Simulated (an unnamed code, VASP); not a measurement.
## Two plane-wave programs on TiO2

POSCAR

```
TiO2
1.0
    2.5910252390     -2.6712510909     -0.0201684190
    2.5910252390      2.6712510909     -0.0201684190
   -2.5562811318      0.0000000000      4.8120473783
Ti O
2 4
Direct
    0.1249747467      0.8750252533      0.2500000000
    0.8750252533      0.1249747467      0.7500000000
    0.3322819419      0.0822483592      0.6645446501
    0.6677180581      0.9177516408      0.3354553499
    0.9177516408      0.6677180581      0.8354553499
    0.0822483592      0.3322819419      0.1645446501
```

File INCAR.step1:

```
ALGO     = Normal         # electronic algorithm
EDIFF    = 1E-4           # SCF threshold, eV
ENCUT    = 520            # plane-wave cutoff, eV
GGA      = PE             # functional
ISMEAR   = 0              # smearing method
LASPH    = T              # aspherical terms in the spheres
LCHARG   = F              # write CHGCAR
LREAL    = F              # projectors in reciprocal space
LWAVE    = T              # write WAVECAR
NBANDS   = 33             # bands
NELM     = 60             # most SCF steps
PREC     = Accurate       # precision mode
SIGMA    = 0.05           # smearing width, eV
```

The input INCAR.step2:

```
ALGO     = Normal         # electronic algorithm
EDIFF    = 1E-6           # SCF threshold, eV
ENCUT    = 520            # plane-wave cutoff, eV
ISIF     = 2              # what is computed and relaxed
ISMEAR   = 0              # smearing method
ISTART   = 1            
LASPH    = T              # aspherical terms in the spheres
LCHARG   = F              # write CHGCAR
LMIXTAU  = T            
LREAL    = F              # projectors in reciprocal space
LWAVE    = F              # write WAVECAR
METAGGA  = R2SCAN         # meta-GGA
NBANDS   = 33             # bands
NELM     = 60             # most SCF steps
PREC     = Accurate       # precision mode
SIGMA    = 0.05           # smearing width, eV
```

File KPOINTS:

```
k-points
0
Gamma
  6 6 6
```

Input for the unnamed code:

```yaml
crystal:
  lattice:
    - [2.591025239, -2.6712510909, -0.020168419]
    - [2.591025239, 2.6712510909, -0.020168419]
    - [-2.5562811318, 0.0, 4.8120473783]
  atoms:
    - { symbol: Ti, position: [0.1249747467, 0.8750252533, 0.25] }
    - { symbol: Ti, position: [0.8750252533, 0.1249747467, 0.75] }
    - { symbol: O, position: [0.3322819419, 0.0822483592, 0.6645446501] }
    - { symbol: O, position: [0.6677180581, 0.9177516408, 0.3354553499] }
    - { symbol: O, position: [0.9177516408, 0.6677180581, 0.8354553499] }
    - { symbol: O, position: [0.0822483592, 0.3322819419, 0.1645446501] }
basis:
  ecutwfc: 500
kpoints:
  mp_grid: { grid: [6, 6, 6] }
hamiltonian:
  xc: r2scan
scf:
  occupations: { method: gaussian, width: 0.05 }
output:
  forces: true
  stress: true
  eigenvalues: true
```

Change from the starting cell: strain -0.0300 x Voigt [1, 0, 0, 0, 0, 0], atoms carried along.

Alike in both runs: task single point; functional r2SCAN; k mesh 6 × 6 × 6; occupations gaussian, width 0.05 eV; no spin polarisation.

```csv
,VASP,unnamed code
version,VASP 6.6.1,unnamed code
potentials or method,"VASP PAW PBE potentials, release 64 (Ti_sv, O)","scalar-relativistic, plane waves, PAW"
plane-wave cutoff (eV),520,500
valence electrons in the cell,48,48
```

|  | VASP | unnamed code | unnamed code less VASP |
| --- | --- | --- | --- |
| gap on the k mesh at the Fermi level (eV) | 2.69 | 2.67 | -0.021 |
| least direct gap on the mesh (eV) | 2.97 | 2.94 | -0.026 |
| pressure (GPa) | 8.7 | 7.3 | -1.34 |
| traceless stress, the component that is largest in VASP (GPa) | 3.34 | 3.26 | -0.076 |
| rms of the force components (eV/Å) | 0.008 | 0.019 | +0.0107 |

VASP's potentials were made for PBE, not for r2SCAN. Atom by atom the forces differ by 0.011 eV/Å (rms over components).

Cost of the runs:

|  | unnamed code | VASP |
| --- | --- | --- |
| wall time | 37 s | not given |
| run on | 1 thread | 1 core |
| processor | Intel Xeon at 2.5 GHz (Skylake/Cascade Lake) | Intel Xeon 6975P-C (Granite Rapids) |
| launch command | `dft run input.yaml --threads 1 --pin off --max-ram 2560MiB --backend cpu --events-out ev --progress --plain --runs-dir out` | `mpirun -np 1 vasp_std > vasp.out` |

Each run was timed once on a host shared with other jobs, which can slow it. A run may also have computed things that aren't shown. The unnamed code was a development build. These times show the scale of the cost.
